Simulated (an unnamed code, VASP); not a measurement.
# Ti2C in VASP and in the unnamed code

Contents of POSCAR:

```
Ti2C
1.0
    1.4761162702      0.8900916085      4.8379157671
   -1.5716777868      0.9006490665      4.8665503638
   -0.0386377315     -1.7868934050      4.8515221397
Ti C
2 1
Direct
    0.2496913355      0.2362156932      0.2622527162
    0.7543698795      0.7512932255      0.7547876511
    0.5125052711      0.5061852794      0.4972614912
```

INCAR.step1

```
ALGO = Normal
EDIFF = 1E-4
ENCUT = 520
GGA = PE
ISMEAR = 0
LASPH = True
LCHARG = False
LREAL = False
LWAVE = True
NBANDS = 21
NELM = 80
PREC = Accurate
SIGMA = 0.1
```

The input INCAR.step2:

```
ALGO = Normal
EDIFF = 1E-7
ENCUT = 520
ISIF = 2
ISMEAR = 0
ISTART = 1
LASPH = True
LCHARG = False
LMIXTAU = True
LREAL = False
LWAVE = False
METAGGA = R2SCAN
NBANDS = 21
NELM = 80
PREC = Accurate
SIGMA = 0.1
```

Contents of KPOINTS:

```
k-points
0
Gamma
  4 4 4
```

Input for the unnamed code:

```yaml
crystal:
  lattice:
    - [1.4761162702, 0.8900916085, 4.8379157671]
    - [-1.5716777868, 0.9006490665, 4.8665503638]
    - [-0.0386377315, -1.786893405, 4.8515221397]
  atoms:
    - { symbol: Ti, position: [0.2496913355, 0.2362156932, 0.2622527162] }
    - { symbol: Ti, position: [0.7543698795, 0.7512932255, 0.7547876511] }
    - { symbol: C, position: [0.5125052711, 0.5061852794, 0.4972614912] }
basis:
  ecutwfc: 500
kpoints:
  mp_grid: { grid: [4, 4, 4] }
hamiltonian:
  xc: r2scan
scf:
  occupations: { method: gaussian, width: 0.1 }
output:
  forces: true
  stress: true
  eigenvalues: true
```

Change from the starting cell: kmesh displaced: [4, 4, 4] Gamma-centred.

Alike in both runs: task single point; functional r2SCAN; k mesh 4 × 4 × 4; occupations gaussian, width 0.1 eV; no spin polarisation.

```csv
,VASP,unnamed code
version,VASP 6.6.1,unnamed code
potentials or method,"VASP PAW PBE potentials, release 64 (Ti_sv, C), cutoff 520 eV","scalar-relativistic, plane waves, PAW"
valence electrons in the cell,28,28
```

|  | VASP | unnamed code | unnamed code less VASP |
| --- | --- | --- | --- |
| gap on the k mesh at the Fermi level (eV) | none | none | - |
| pressure (GPa) | -2.7 | -3.4 | -0.70 |
| traceless stress, the component that is largest in VASP (GPa) | 4.43 | 4.39 | -0.035 |
| rms of the force components (eV/Å) | 0.446 | 0.463 | +0.0172 |

VASP's potentials were made for PBE, not for r2SCAN. Atom by atom the forces differ by 0.036 eV/Å (rms over components). A gap of «none» marks a metal or a gap that the smearing closes. With one functional, cell and mesh, what is left measures potentials, basis and numerics.

The k mesh is coarse, so the values compare programs but aren't converged.

Time and hardware:

|  | VASP | unnamed code |
| --- | --- | --- |
| wall time | not given | 7.6 s |
| run on | 1 core | 1 thread |
| processor | Intel Xeon Platinum 8488C (Sapphire Rapids) | Arm Neoverse V1 |
| launch command | `mpirun -np 1 vasp_std > vasp.out` | `dft run input.yaml --threads 1 --pin off --max-ram 2560MiB --backend cpu --events-out ev --progress --plain --runs-dir out` |

Each run was timed once on a shared host, so it is rough. A run may also have computed things that aren't shown. The unnamed code was a development build.
